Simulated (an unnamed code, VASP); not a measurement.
# Two plane-wave programs on K3Te2

```
K Te
1.0
     2.90450    1.67691    6.95780
    -2.90450    1.67691    6.95780
     0.00000   -3.35382    6.95780
K Te
3 2
Direct
  0.00000 0.00000 0.00000
  0.22129 0.22129 0.22129
  0.77871 0.77871 0.77871
  0.41620 0.41620 0.41620
  0.58380 0.58380 0.58380
```

Alike in both runs: functional PBE; k mesh 6 × 6 × 6; occupations gaussian, width 0.1 eV; no spin polarisation.

The unnamed code relaxed the structure, and its values are those at the end. VASP's run is a single point on that final structure, the one shown.

|  | VASP | unnamed code |
| --- | --- | --- |
| version | VASP 6.6.1 | unnamed code |
| potentials or method | VASP PAW PBE potentials, release 64 (K_sv, Te) | scalar-relativistic, plane waves, PAW |
| plane-wave cutoff (eV) | 520 | 420 |
| valence electrons in the cell | 39 | 59 |

The unnamed code gave:

| Quantity | Value |
| --- | --- |
| gap on the k mesh at the Fermi level (eV) | none |
| pressure (GPa) | 0.0 |
| rms of the force components (eV/Å) | 0.005 |

Q: Which values does VASP return?

A: gap on the k mesh at the Fermi level (eV): none; pressure (GPa): 0.0; rms of the force components (eV/Å): 0.006.

A gap of «none» marks a metal or a gap that the smearing closes. VASP's potentials hold 39 valence electrons a cell and the unnamed code's 59, so a difference there can come from the potentials and not from the codes.

Spin-orbit coupling is off throughout.

How long it took:

|  | unnamed code | VASP |
| --- | --- | --- |
| wall time | 197 s | not given |
| run on | 1 thread | 1 core |
| processor | AMD EPYC 7B13 (Zen 3) | AMD EPYC 7571 |
| launch command | `dft run input.yaml --threads 1 --pin off --max-ram 2560MiB --backend cpu --events-out ev --progress --plain --runs-dir out` | `mpirun -np 1 vasp_std > vasp.out` |

Each run was timed once on a shared host, so it is rough. The unnamed code's time covers its whole relaxation, of 21 steps. The unnamed code was a development build.
